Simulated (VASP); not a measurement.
Input of a VASP 6.6.1 run:

Contents of INCAR:

```
  ALGO = Normal
  EDIFF = 1E-6
  ENCUT = 520
  GGA = PS
  ISIF = 2
  ISMEAR = 1
  LASPH = True
  LCHARG = True
  LELF = True
  LREAL = False
  LVHAR = True
  LWAVE = False
  NBANDS = 44
  NELM = 80
  PREC = Accurate
  SIGMA = 0.1
```

Contents of KPOINTS:

```
k-points
0
Gamma
  5 5 5
```

POSCAR

```
YZn2
1.0
    0.0000000000      3.8369080000      3.8369080000
    3.8369080000      0.0000000000      3.8369080000
    3.8369080000      3.8369080000      0.0000000000
Y Zn
2 4
Direct
    0.0000000000      0.0000000000      0.0000000000
    0.2500000000      0.2500000000      0.2500000000
    0.1250000000      0.6250000000      0.6250000000
    0.6263031326      0.1236968674      0.6236968674
    0.6250000000      0.6250000000      0.1250000000
    0.6250000000      0.6250000000      0.6250000000
```

Potentials or basis: VASP PAW PBE potentials, release 64 (Y_sv, Zn).

Run with:

```console
$ cat potpaw_PBE.64/Y_sv/POTCAR potpaw_PBE.64/Zn/POTCAR > POTCAR
$ mpirun -np 1 vasp_std > vasp.out
```

**Question.** Predict the pressure.

**Answer.** -2.1 GPa.

**Question.** Estimate the largest force.

**Answer.** 0.040 eV/Å.

Forces in eV/Å, atoms in the order of the input:
```
Y   -0.010 -0.003  0.003
Y   -0.009 -0.002  0.002
Zn  -0.010  0.010  0.002
Zn   0.039 -0.005  0.005
Zn   0.000  0.002 -0.002
Zn  -0.010 -0.002 -0.010
```

Caveat: the PAW data sets were made with another functional, which shifts forces and pressure a little.

The PBEsol single point behind this (6 atoms in its input) took 2.2 min of wall time on one MPI rank of Intel Xeon Platinum 8488C (Sapphire Rapids). The host was shared with other jobs.
